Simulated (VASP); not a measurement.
The system is YFeS2.

```
S Y Fe
1.0
     0.00000    0.00000    5.60112
     6.48277    0.00000    0.00000
     3.24139    5.61667   -2.80056
S Y Fe
4 2 2
Cartesian
  1.2966 1.2918 4.2008
  8.4276 4.3248 1.4003
  4.5379 4.3248 -1.4003
  5.1862 1.2918 1.4003
  6.4828 3.1453 0.0000
  3.2414 2.4713 2.8006
  0.0000 0.0000 0.0000
  0.0000 0.0000 2.8006
```

- Program: VASP 6.6.1
- Task: relaxation of cell and atoms
- Functional: PBEsol
- Potentials or basis: VASP PAW PBE potentials, release 64 (S, Y_sv, Fe)
- Cutoff: 600 eV
- k mesh: 4 × 4 × 4
- Occupations: fermi-dirac, width 0.012 eV
- Spin: no spin polarisation

At the start: pressure -9.0 GPa; volume 25.49 Å³/atom.

Problem. How do energy, volume and symmetry change on relaxing?

Solution. Over 28 steps the energy falls by 148.6 meV/atom and the volume is 21.70 Å³/atom (-14.9 %); space group I222 (No. 23, to 0.05 Å).

Step by step:
```csv
step,energy change (eV),largest force (eV/Å),pressure (GPa),volume (Å³)
1,0.0000,0.9488,-8.98,203.95
2,-0.5947,1.3900,8.85,164.55
3,-0.9361,0.6594,0.33,177.68
4,-1.0654,0.3419,0.31,176.55
5,-1.0996,0.3626,0.46,175.59
6,-1.1404,0.2677,-0.74,177.00
7,-1.1456,0.2886,-1.27,177.64
8,-1.1712,0.1177,-0.28,175.23
9,-1.1737,0.1611,0.16,174.21
10,-1.1797,0.1213,0.05,174.19
11,-1.1856,0.0576,-0.16,174.14
12,-1.1865,0.0412,0.18,173.49
13,-1.1865,0.0373,0.17,173.56
14,-1.1872,0.0366,0.02,173.73
15,-1.1872,0.0458,-0.02,173.78
16,-1.1878,0.0392,-0.07,173.79
17,-1.1882,0.0318,-0.11,173.81
18,-1.1880,0.0634,-0.21,173.83
19,-1.1883,0.0278,-0.14,173.81
20,-1.1886,0.0222,0.08,173.42
21,-1.1886,0.0211,0.06,173.47
22,-1.1887,0.0147,0.05,173.49
23,-1.1888,0.0187,0.03,173.52
24,-1.1889,0.0140,-0.01,173.63
25,-1.1889,0.0149,-0.05,173.67
26,-1.1889,0.0146,-0.06,173.65
27,-1.1889,0.0144,-0.05,173.64
28,-1.1889,0.0065,-0.03,173.57
```

Final structure:
```xyz
8
Lattice="0.0000 0.0000 5.0115 6.4543 0.0000 0.0000 3.2272 5.3662 -2.5057" Properties=species:S:1:pos:R:3 pbc="T T T"
S     1.3530    1.1319    3.7849
S     8.3285    4.2343    1.2791
S     4.5801    4.2343   -1.2791
S     5.1013    1.1319    1.2266
Y     6.4543    2.9969    0.0000
Y     3.2272    2.3693    2.5057
Fe    3.2272    5.3662   -2.5057
Fe    3.2272    5.3662    0.0000
```

Caveat: the PAW data sets were made with another functional, which shifts forces and pressure a little; the run has no spin polarisation.

Run time: the PBEsol cell relaxation behind this (8 atoms in its input) took 79 min on one MPI rank of Intel Xeon Platinum 8488C (Sapphire Rapids). Launch command: `mpirun -np 1 vasp_std > vasp.out`. The host was shared, so the time is rough.
